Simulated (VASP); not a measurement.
System: HfSeS, a slab with vacuum.

```
CELL_PARAMETERS angstrom
3.70204 0.00000 0.00000
-1.85102 3.20606 0.00000
0.00000 0.00000 24.25566
ATOMIC_POSITIONS crystal
S 0.33333 0.66667 0.30921
S 0.33333 0.66667 0.56825
Hf 0.66667 0.33333 0.36586
Hf 0.66667 0.33333 0.62490
Se 0.00000 0.00000 0.43175
Se 0.00000 0.00000 0.69079
```

Base run:

```yaml
Program: VASP 6.6.1
Functional: LDA
Potentials_or_basis: VASP PAW LDA potentials, release 64 (S, Hf_pv, Se)
Cutoff: 400 eV
k_mesh: 8 × 8 × 1
Occupations: fermi-dirac, width 0.05 eV
Spin: no spin polarisation
```

Its results: band gap on the k mesh 0.70 eV (least direct gap 1.46 eV); largest force 0.369 eV/Å.

Q: The run is repeated on the same cell with these changes: functional from LDA to PBE; potentials or basis from VASP PAW LDA potentials, release 64 (S, Hf_pv, Se) to VASP PAW PBE potentials, release 64 (S, Hf_pv, Se). What comes out?

A: Band gap on the k mesh 0.85 eV (least direct gap 1.62 eV); largest force 0.311 eV/Å.

Caveats: there is no dipole correction, which matters where the two faces differ; spin-orbit coupling is left out, which moves the levels of the heavy elements; semilocal functionals underestimate gaps, and a narrow one can read as zero (at least some runs).

A k mesh can miss the band edges.

Wall times with 6 atoms in the input: LDA single point, 2 min on one MPI rank of Intel Xeon 8481C; PBE single point, 3.7 min on one MPI rank of Intel Xeon (Emerald Rapids). Launch command: `mpirun -np 1 vasp_std > vasp.out`. The times give a sense of scale, and aren't a controlled comparison. The hosts were shared, so the times are rough.
